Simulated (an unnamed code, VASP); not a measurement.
BaTiO3: VASP beside the unnamed code

The input INCAR:

```
PREC     = Accurate       # precision mode
ENCUT    = 1340           # plane-wave cutoff, eV
EDIFF    = 1E-6           # SCF threshold, eV
ISMEAR   = 0              # smearing method
SIGMA    = 0.1            # smearing width, eV
LREAL    = False          # projectors in reciprocal space
LASPH    = True           # aspherical terms in the spheres
NELM     = 120            # most SCF steps
ALGO     = Normal         # electronic algorithm
ISIF     = 2              # what is computed and relaxed
LWAVE    = False          # write WAVECAR
LCHARG   = False          # write CHGCAR
GGA      = PE             # functional
NBANDS   = 28             # bands
GGA_COMPAT= False
```

Contents of KPOINTS:

```
regular mesh
0
Gamma
  4 4 4
```

File POSCAR:

```
BaTiO3
1.0
    3.9753268226      0.0000000000      0.0000000000
    0.0000000000      3.9753268226      0.0000000000
    0.0000000000      0.0000000000      3.9753268226
Ba Ti O
1 1 3
Direct
    0.0000000000      0.0000000000      0.0000000000
    0.5000000000      0.5000000000      0.5000000000
    0.0000000000      0.5000000000      0.5000000000
    0.5000000000      0.0000000000      0.5000000000
    0.5000000000      0.5000000000      0.0000000000
```

Input for the unnamed code:

```yaml
crystal:
  lattice:
    - [3.9753268226, 0.0, 0.0]
    - [0.0, 3.9753268226, 0.0]
    - [0.0, 0.0, 3.9753268226]
  atoms:
    - { symbol: Ba, position: [0.0, 0.0, 0.0] }
    - { symbol: Ti, position: [0.5, 0.5, 0.5] }
    - { symbol: O, position: [0.0, 0.5, 0.5] }
    - { symbol: O, position: [0.5, 0.0, 0.5] }
    - { symbol: O, position: [0.5, 0.5, 0.0] }
basis:
  ecutwfc: 420
kpoints:
  mp_grid: { grid: [4, 4, 4] }
hamiltonian:
  xc: pbe
scf:
  occupations: { method: gaussian, width: 0.1 }
output:
  forces: true
  stress: true
  eigenvalues: true
```

Alike in both runs: task single point; functional PBE; k mesh 4 × 4 × 4; occupations gaussian, width 0.1 eV; no spin polarisation.

```csv
,VASP,unnamed code
version,VASP 6.6.1,unnamed code
potentials or method,"VASP PAW PBE potentials, release 64 (Ba_sv, Ti_sv, O_h)","scalar-relativistic, plane waves, PAW"
plane-wave cutoff (eV),1340,420
valence electrons in the cell,40,40
```

VASP gave:

| Property | Result |
| --- | --- |
| gap on the k mesh at the Fermi level (eV) | 1.77 |
| least direct gap on the mesh (eV) | 1.90 |
| pressure (GPa) | 7.6 |

Q: Estimate the unnamed code's values.

A: gap on the k mesh at the Fermi level (eV): 1.84; least direct gap on the mesh (eV): 1.92; pressure (GPa): 5.8.

The functional is the same, so the differences come from potentials, cutoffs and numerics.

Neither program's run includes spin-orbit coupling.

How long it took:

- unnamed code: 0.86 s of wall time on 2 threads of an Arm Neoverse V1, started by `dft run input.yaml --threads 2 --pin off --max-ram 5120MiB --backend cpu --events-out ev --progress --plain --runs-dir out`.

Each time is that of a single run on a host shared with other jobs, which can slow it. A time includes anything else that the run computed. The unnamed code was a development build. These times show the scale of the cost.
